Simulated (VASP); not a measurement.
Runs of VASP 6.6.1 on SnTe. The structure is that of space group Fm-3m (No. 225), or close to it. The cells are those of the table. 

```tsv
level	spin	cell	k mesh	cutoff (eV)	grid for exact exchange (PRECFOCK)	share of exact exchange	screening parameter	gap on the mesh (eV)	pressure (GPa)
r2SCAN	off	a = 4.532 Å, angles 59.0°, 2 atoms	8 × 8 × 8	550	-	-	-	none	(a)
r2SCAN	off	a = 4.547 Å, angles 58.2°, 2 atoms	8 × 8 × 8	550	-	-	-	none	(b)
HSE06	off	a = 4.510 Å, angles 60.0°, 2 atoms	6 × 6 × 6	520	Normal	0.25	0.2079 1/Å	0.20	-0.5
PBE	off	a = 4.532 Å, angles 59.0°, 2 atoms	8 × 8 × 8	500	-	-	-	none	0.9
r2SCAN	non-collinear, zero start, SOC	a = 4.473 Å, angles 61.9°, 2 atoms	8 × 8 × 8	520	-	-	-	-	-0.9
```

Alike in all rows: task single point; potentials or basis VASP PAW PBE potentials, release 64 (Sn_d, Te); smearing fermi-dirac 0.02 eV.

Question: Estimate the missing entries.

Answer: (a) 0.2; (b) 0.7.

Caveats: the PAW data sets were made with another functional, which shifts forces and pressure a little (at least some runs); spin-orbit coupling is left out, which moves the levels of the heavy elements (at least some runs); semilocal functionals underestimate gaps, and a narrow one can read as zero (at least some runs).

A k mesh can miss the band edges, and rows without SOC leave out spin-orbit coupling on Sn, Te.

A gap of «none» marks levels without a gap at the run's occupations.

Wall time of the runs with 2 atoms in the input: PBE single point, 84 s; r2SCAN single point (2 runs), 3.2 to 5.7 min each; r2SCAN single point with spin-orbit coupling, 13 min; HSE06 single point, 67 min. They ran on one MPI rank of various Intel Xeon processors. Launch command of the longest: `mpirun -np 1 vasp_std > vasp.out`. This isn't a like-for-like benchmark. The hosts were shared with other jobs.
